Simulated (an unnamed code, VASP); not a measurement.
# Ru36C in VASP and in the unnamed code

```
Ru C
1.0
     8.16801    0.00000    0.00000
    -4.08401    7.07371    0.00000
     0.00000    0.00000    8.57401
Ru C
36 1
Direct
  0.10920 0.22194 0.12281
  0.21435 0.09651 0.36897
  0.09565 0.21525 0.63058
  0.22111 0.10998 0.87673
  0.10850 0.55850 0.11886
  0.21434 0.45261 0.36899
  0.10949 0.55753 0.62852
  0.22122 0.44584 0.87676
  0.10847 0.88476 0.11878
  0.21823 0.77643 0.37743
  0.10950 0.88668 0.62849
  0.22372 0.77923 0.87444
  0.44494 0.22203 0.12285
  0.55660 0.11032 0.37112
  0.45174 0.21523 0.63066
  0.55756 0.10929 0.88087
  0.44514 0.55778 0.12283
  0.57041 0.45256 0.36899
  0.45176 0.57132 0.63057
  0.55697 0.44588 0.87672
  0.44247 0.88862 0.12527
  0.55681 0.78116 0.37110
  0.44775 0.89126 0.62204
  0.55758 0.78302 0.88079
  0.77832 0.22451 0.12518
  0.88586 0.11022 0.37102
  0.77569 0.21918 0.62207
  0.88398 0.10940 0.88074
  0.78208 0.55844 0.11876
  0.89044 0.44864 0.37742
  0.78022 0.55744 0.62846
  0.88766 0.44328 0.87439
  0.77841 0.88862 0.12513
  0.89039 0.77657 0.37755
  0.77568 0.89136 0.62218
  0.88781 0.77908 0.87430
  0.33303 0.33389 0.49980
```

Alike in both runs: functional PBE; k mesh 2 × 2 × 2; occupations methfessel-paxton of order 1, width 0.1 eV; no spin polarisation.

The unnamed code relaxed the structure, and its values are those at the end. VASP's run is a single point on that final structure, the one shown.

|  | VASP | unnamed code |
| --- | --- | --- |
| version | VASP 6.6.1 | unnamed code |
| potentials or method | VASP PAW PBE potentials, release 64 (Ru_pv, C) | plane-wave PAW DFT |
| plane-wave cutoff (eV) | 520 | 420 |
| valence electrons in the cell | 508 | 580 |

|  | VASP | unnamed code | unnamed code less VASP |
| --- | --- | --- | --- |
| rms of the force components (eV/Å) | 0.006 | 0.005 | -0.0012 |

With one functional, cell and mesh, what is left measures potentials, basis and numerics. VASP's potentials hold 508 valence electrons a cell and the unnamed code's 580, so a difference there can come from the potentials and not from the codes.

The k mesh is coarse, so the values compare programs but aren't converged.

How long it took:

- unnamed code: 16 s of wall time on 1 NVIDIA H100 GPU, with 2 threads of an AMD EPYC 7R13 (Zen 3).

Each run was timed once on a shared host, so it is rough. The unnamed code's time covers its whole relaxation, of 5 steps. The unnamed code was a development build. These times show the scale of the cost.
